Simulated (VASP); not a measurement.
# ZnHOF (Pnma) in VASP: a series of runs, part 2 of 2

VASP 6.6.1. The steps go on from the part before.

### Step 3. Electric field gradients, r2SCAN

File POSCAR:

```
ZnHOF
1.0
   10.2280000000      0.0000000000      0.0000000000
    0.0000000000      3.1125000000      0.0000000000
    0.0000000000      0.0000000000      4.7165000000
Zn H O F
4 4 4 4
Direct
    0.1282436425      0.7500000000      0.5248567663
    0.3717563575      0.2500000000      0.0248567663
    0.6282436425      0.7500000000      0.9751432337
    0.8717563575      0.2500000000      0.4751432337
    0.9140842281      0.7500000000      0.9036416793
    0.5859157719      0.2500000000      0.4036416793
    0.4140842281      0.7500000000      0.5963583207
    0.0859157719      0.2500000000      0.0963583207
    0.4418175347      0.7500000000      0.7952387320
    0.0581824653      0.2500000000      0.2952387320
    0.9418175347      0.7500000000      0.7047612680
    0.5581824653      0.2500000000      0.2047612680
    0.1935595854      0.2500000000      0.8019524828
    0.3064404146      0.7500000000      0.3019524828
    0.6935595854      0.2500000000      0.6980475172
    0.8064404146      0.7500000000      0.1980475172
```

File INCAR.step1:

```
PREC = Accurate
ENCUT = 520
ISMEAR = -1
SIGMA = 0.02
LREAL = Auto
LASPH = True
NELM = 100
NBANDS = 66
GGA = PE
ALGO = Normal
EDIFF = 1E-4
LWAVE = True
LCHARG = False
```

File INCAR.step2:

```
PREC = Accurate
ENCUT = 520
EDIFF = 1E-8
ISMEAR = -1
SIGMA = 0.02
LREAL = Auto
LASPH = True
NELM = 100
ALGO = Normal
ISIF = 2
LWAVE = False
LCHARG = False
METAGGA = R2SCAN
LMIXTAU = True
LEFG = True
NBANDS = 66
ISTART = 1
```

File KPOINTS:

```
Automatic mesh
0
Gamma
  2 7 5
```

Potentials or basis: VASP PAW PBE potentials, release 64 (Zn, H, O, F).

Started as:

```sh
$ cat potpaw_PBE.64/Zn/POTCAR potpaw_PBE.64/H/POTCAR potpaw_PBE.64/O/POTCAR potpaw_PBE.64/F/POTCAR > POTCAR
$ cp INCAR.step1 INCAR
$ mpirun -np 1 vasp_std > vasp.out
$ cp INCAR.step2 INCAR
$ mpirun -np 1 vasp_std > vasp.out
```

OUTCAR:

```text
PREC = Accurate
   ENCUT = 520
   EDIFF = 1E-8
   ISMEAR = -1
   LREAL = Auto
   LASPH = True
   NELM = 100
   ISIF = 2
   METAGGA = R2SCAN
   ISTART = 1

 ion  position               nearest neighbor table
   1  0.128  0.750  0.525-  10 2.03  10 2.03  11 2.09  14 2.10  13 2.14  13 2.14
   2  0.372  0.250  0.025-   9 2.03   9 2.03  12 2.09  13 2.10  14 2.14  14 2.14
   3  0.628  0.750  0.975-  12 2.03  12 2.03   9 2.09  16 2.10  15 2.14  15 2.14
   4  0.872  0.250  0.475-  11 2.03  11 2.03  10 2.09  15 2.10  16 2.14  16 2.14
   5  0.914  0.750  0.904-  11 0.98
   6  0.586  0.250  0.404-  12 0.98
   7  0.414  0.750  0.596-   9 0.98
   8  0.086  0.250  0.096-  10 0.98
   9  0.442  0.750  0.795-   7 0.98   2 2.03   2 2.03   3 2.09
  10  0.058  0.250  0.295-   8 0.98   1 2.03   1 2.03   4 2.09
[... 1903 lines left out ...]
---------------------------------------------------------------------

 Electric field gradients after diagonalization (V/A^2)
 (convention: |V_zz| > |V_xx| > |V_yy|)
----------------------------------------------------------------------
 ion       V_xx      V_yy      V_zz     asymmetry (V_yy - V_xx)/ V_zz
----------------------------------------------------------------------
   1      13.418    12.002   -25.420       0.056
   2      13.418    12.002   -25.420       0.056
   3      13.418    12.002   -25.420       0.056
   4      13.418    12.002   -25.420       0.056
   5     -18.252   -18.139    36.391       0.003
   6     -18.252   -18.139    36.391       0.003
[... 8 lines left out ...]
  15      34.619     9.442   -44.062       0.571
  16      34.619     9.442   -44.062       0.571
----------------------------------------------------------------------

           NMR quadrupolar parameters

 Cq : quadrupolar parameter    Cq=e*Q*V_zz/h
 eta: asymmetry parameters     (V_yy - V_xx)/ V_zz
 Q  : nuclear electric quadrupole moment in mb (millibarn)
----------------------------------------------------------------------
 ion       Cq(MHz)       eta       Q (mb)
----------------------------------------------------------------------
   1      -0.061       0.056       1.000
   2      -0.061       0.056       1.000
   3      -0.061       0.056       1.000
   4      -0.061       0.056       1.000
   5       0.088       0.003       1.000
   6       0.088       0.003       1.000
[... 8 lines left out ...]
  15      -0.107       0.571       1.000
  16      -0.107       0.571       1.000
----------------------------------------------------------------------
```

Run time: 22 min. Hardware: 1 thread of Intel Xeon Platinum 8259CL at 2.50GHz (Skylake/Cascade Lake), shared host; peak memory 0.36 GiB.

Results:

```
Free energy            : -114.2548 eV
Pressure               : -0.7 GPa
Largest force          : 0.308 eV/Å
Band gap on the k mesh : 3.27 eV, direct
```

Forces in eV/Å, atoms in the order of the input:
```
Zn  -0.003  0.000  0.039
Zn   0.003  0.000  0.039
Zn  -0.003  0.000 -0.039
Zn   0.003  0.000 -0.039
H    0.096  0.000 -0.293
H   -0.096  0.000 -0.293
H    0.096  0.000  0.293
H   -0.096  0.000  0.293
O   -0.060  0.000 -0.150
O    0.060  0.000 -0.150
O   -0.060  0.000  0.150
O    0.060  0.000  0.150
F    0.079  0.000 -0.106
F   -0.079  0.000 -0.106
F    0.079  0.000  0.106
F   -0.079  0.000  0.106
```

Stress tensor (GPa, compression positive):
```
 0.00  0.00  0.00
 0.00  0.33  0.00
 0.00  0.00 -2.54
```

Levels at points of the mesh, in eV from the valence-band top:
```tsv
k point	band 48	band 49	band 50	band 51	band 52	band 53	band 54	band 55	band 56	band 57
(0.00, 0.00, 0.00)	-0.54	-0.52	-0.35	-0.07	0.00	3.27	5.61	6.04	8.15	8.95
(0.50, 0.00, 0.00)	-0.80	-0.45	-0.45	-0.03	-0.03	4.10	4.10	7.48	7.48	9.40
```

Electric field gradients, principal values (V/Å²):
```tsv
atom	least	middle	greatest (by size)
1 Zn	12.002	13.418	-25.420
2 Zn	12.002	13.418	-25.420
3 Zn	12.002	13.418	-25.420
4 Zn	12.002	13.418	-25.420
5 H	-18.139	-18.252	36.391
6 H	-18.139	-18.252	36.391
7 H	-18.139	-18.252	36.391
8 H	-18.139	-18.252	36.391
9 O	-46.839	-50.873	97.712
10 O	-46.839	-50.873	97.712
11 O	-46.839	-50.873	97.712
12 O	-46.839	-50.873	97.712
13 F	9.442	34.619	-44.062
14 F	9.442	34.619	-44.062
15 F	9.442	34.619	-44.062
16 F	9.442	34.619	-44.062
```

Caveat: without QUAD_EFG the Cq values of the log hold for a quadrupole moment of 1 mb, not for the nuclei; the PAW data sets were made with another functional, which shifts forces and pressure a little. r2SCAN opens gaps a little over a GGA but as a rule still falls short of measured ones.
